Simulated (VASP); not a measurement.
Be3I2:

```
Be I
1.0
     3.60057    0.00000    0.00000
     0.00000    3.60057    0.00000
     0.00000    0.00000    9.86548
Be I
3 2
Direct
  0.00000 0.00000 0.00000
  0.50000 0.50000 0.50000
  0.00000 0.00000 0.50000
  0.50000 0.00000 0.84189
  0.00000 0.50000 0.15811
```

This cell differs from its parent crystal: atoms taken out.

* Program: VASP 6.6.1
* Task: relaxation of cell and atoms
* Functional: PBE
* Potentials or basis: VASP PAW PBE potentials, release 64 (Be, I)
* Cutoff: 600 eV
* k mesh: 10 × 10 × 4
* Occupations: gaussian, width 0.1 eV
* Spin: no spin polarisation

At the start: pressure -0.3 GPa; volume 25.58 Å³/atom.

Task: How do energy, volume and symmetry change on relaxing?

Result: Over 31 steps the energy falls by 9.7 meV/atom and the volume is 33.11 Å³/atom (+29.5 %); space group P-4m2 (No. 115, to 0.1 Å) before and after.

The path:
| step | energy change (eV) | largest force (eV/Å) | pressure (GPa) | volume (Å³) |
| --- | --- | --- | --- | --- |
| 1 | 0.0000 | 0.0048 | -0.32 | 127.90 |
| 2 | -0.0023 | 0.0155 | -0.05 | 126.94 |
| 3 | -0.0026 | 0.0265 | 0.11 | 126.44 |
| 4 | -0.0031 | 0.0126 | 0.06 | 126.60 |
| 5 | -0.0032 | 0.0379 | 0.02 | 126.71 |
| 6 | -0.0034 | 0.0391 | 0.03 | 126.84 |
| 7 | -0.0040 | 0.0425 | 0.03 | 127.25 |
| 8 | -0.0054 | 0.0486 | 0.03 | 128.06 |
| 9 | -0.0090 | 0.0581 | 0.04 | 129.67 |
| 10 | -0.0185 | 0.0596 | 0.07 | 132.86 |
| 11 | -0.0365 | 0.0058 | 0.23 | 139.13 |
| 12 | -0.0273 | 0.3474 | 1.18 | 151.21 |
| 13 | -0.0365 | 0.2505 | 0.89 | 147.42 |
| 14 | -0.0365 | 0.2500 | 0.89 | 147.46 |
| 15 | -0.0366 | 0.2486 | 0.88 | 147.57 |
| 16 | -0.0368 | 0.2462 | 0.88 | 147.80 |
| 17 | -0.0372 | 0.2411 | 0.87 | 148.24 |
| 18 | -0.0378 | 0.2314 | 0.85 | 149.13 |
| 19 | -0.0387 | 0.2148 | 0.83 | 150.90 |
| 20 | -0.0391 | 0.1881 | 0.80 | 154.44 |
| 21 | -0.0366 | 0.1671 | 0.80 | 161.46 |
| 22 | -0.0391 | 0.1413 | 0.70 | 161.93 |
| 23 | -0.0449 | 0.0655 | 0.42 | 163.35 |
| 24 | -0.0477 | 0.0800 | -0.13 | 166.20 |
| 25 | -0.0480 | 0.0449 | -0.01 | 165.50 |
| 26 | -0.0480 | 0.0409 | 0.00 | 165.42 |
| 27 | -0.0482 | 0.0326 | 0.01 | 165.45 |
| 28 | -0.0485 | 0.0076 | 0.00 | 165.52 |
| 29 | -0.0483 | 0.0427 | 0.00 | 165.66 |
| 30 | -0.0486 | 0.0102 | 0.01 | 165.57 |
| 31 | -0.0486 | 0.0077 | 0.01 | 165.56 |

Final structure:
```yaml
crystal:
  lattice:
    - [3.53806, 0.00000, 0.00000]
    - [0.00000, 3.53806, 0.00000]
    - [0.00000, 0.00000, 13.22615]
  atoms:
    - { symbol: Be, position: [0.00000, 0.00000, 0.00000] }
    - { symbol: Be, position: [0.50000, 0.50000, 0.50000] }
    - { symbol: Be, position: [0.00000, 0.00000, 0.50000] }
    - { symbol: I, position: [0.50000, 0.00000, 0.88154] }
    - { symbol: I, position: [0.00000, 0.50000, 0.11846] }
```

Caveat: the cell differs from its parent crystal (atoms taken out); the volume moved by over 15 % at a fixed basis, so the end points are rough.

Cost: the PBE cell relaxation behind this (5 atoms in its input) took 30 min (wall time) on one MPI rank of Intel Xeon Platinum 8259CL (Skylake/Cascade Lake). The command was `mpirun -np 1 vasp_std > vasp.out`. The host was shared with other jobs.
